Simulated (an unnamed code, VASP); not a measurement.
**TiTe2: VASP and the unnamed code over several settings**

```
Te Ti
1.0
     3.77700    0.00000    0.00000
    -1.88850    3.27098    0.00000
     0.00000    0.00000    6.49800
Te Ti
2 1
Direct
  0.33333 0.66667 0.73720
  0.66667 0.33333 0.26280
  0.00000 0.00000 0.00000
```

Single points on this cell with VASP 6.6.1 and the unnamed code. Each row is one pair of runs. Alike in all rows: spin: off; k mesh: 8 × 8 × 4; VASP's potentials, cutoff: VASP PAW PBE potentials, release 64 (Te, Ti_sv), 520 eV; the unnamed code's potentials, cutoff: unnamed-code PAW, 420 eV.

```tsv
level	smearing	gap on the k mesh at the Fermi level (eV), VASP	gap on the k mesh at the Fermi level (eV), the unnamed code	pressure (GPa), VASP	pressure (GPa), the unnamed code	rms of the force components (eV/Å), VASP	rms of the force components (eV/Å), the unnamed code
PBE	gaussian, width 0.025 eV	none	none	0.9	0.9	0.008	0.004
PBE	gaussian, width 0.027 eV	none	none	0.9	0.9	0.008	0.004
PBE	gaussian, width 0.028 eV	none	none	0.9	0.9	0.008	0.004
PBE	gaussian, width 0.012 eV	none	none	0.9	0.9	0.011	0.007
PBE	gaussian, width 0.013 eV	none	none	0.9	0.9	0.011	0.006
PBE	gaussian, width 0.014 eV	none	?	0.9	?	0.010	?
PBE	gaussian, width 0.015 eV	none	none	0.9	0.9	0.010	0.006
```

Q: Fill in what the unnamed code gave in row 6.

A: gap on the k mesh at the Fermi level (eV): none; pressure (GPa): 0.9; rms of the force components (eV/Å): 0.006.

VASP's potentials hold 24 valence electrons a cell and the unnamed code's 44, so a difference there can come from the potentials and not from the codes.

A gap of «none» marks a metal or a gap that the smearing closes.

Spin-orbit coupling is off throughout.

Wall times: PBE single point in the unnamed code (7 runs), 1.1 to 2.4 s each on 2 threads. They ran on various AMD EPYC and Intel Xeon processors. The times give a sense of scale, and aren't a controlled comparison. The hosts were shared, and the unnamed code was a development build.
